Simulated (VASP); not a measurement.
**TiSn2: single point with PBE**

Crystal: TiSn2.

```xyz
3
Lattice="-1.8120 1.8120 4.9142 1.8120 -1.8120 4.9142 1.8120 1.8120 -4.9142" Properties=species:S:1:pos:R:3 pbc="T T T"
Ti    0.0000    0.0000    0.0000
Sn    0.0000    0.0000    6.4528
Sn    0.0000    0.0000    3.3755
```

* Program: VASP 6.6.1
* Task: single point
* Functional: PBE
* Potentials or basis: VASP PAW PBE potentials, release 64 (Ti_sv, Sn_d)
* Cutoff: 520 eV
* k mesh: 6 × 6 × 6
* Occupations: gaussian, width 0.1 eV
* Spin: no spin polarisation
* Dipole correction: no
* Further INCAR settings: ALGO = Normal; EDIFF = 1e-06; NBANDS = 27

The pressure is -0.1 GPa and the largest force is 0.006 eV/Å. The band gap on the k mesh is zero (bands 20 and 21 overlap by 1.69 eV).

Forces in eV/Å, atoms in the order of the input:
```
Ti   0.000  0.000  0.000
Sn   0.000  0.000 -0.006
Sn   0.000  0.000  0.006
```

Levels at points of the mesh, in eV from the Fermi level:
| k point | band 16 | band 17 | band 18 | band 19 | band 20 | band 21 | band 22 | band 23 | band 24 | band 25 |
| --- | --- | --- | --- | --- | --- | --- | --- | --- | --- | --- |
| (0.00, 0.00, 0.00) | -4.58 | -4.05 | -0.37 | -0.31 | -0.31 | 1.38 | 2.14 | 3.24 | 3.57 | 3.57 |
| (0.50, 0.00, 0.00) | -7.29 | -3.57 | -3.39 | -0.28 | -0.12 | 1.07 | 1.83 | 2.18 | 2.83 | 4.36 |
| (0.50, 0.50, 0.00) | -4.70 | -3.90 | -3.67 | -1.97 | -1.12 | -1.03 | 1.75 | 2.07 | 2.40 | 2.61 |
| (0.50, 0.50, 0.50) | -8.46 | -0.44 | 0.24 | 0.64 | 0.64 | 0.68 | 0.68 | 1.38 | 2.63 | 2.99 |

Run time: 62 s on 1 thread of Intel(R) Xeon(R) 6975P-C (Granite Rapids), on a shared host, peak memory 0.25 GiB.

Caveat: spin-orbit coupling is left out, which moves the levels of the heavy elements.
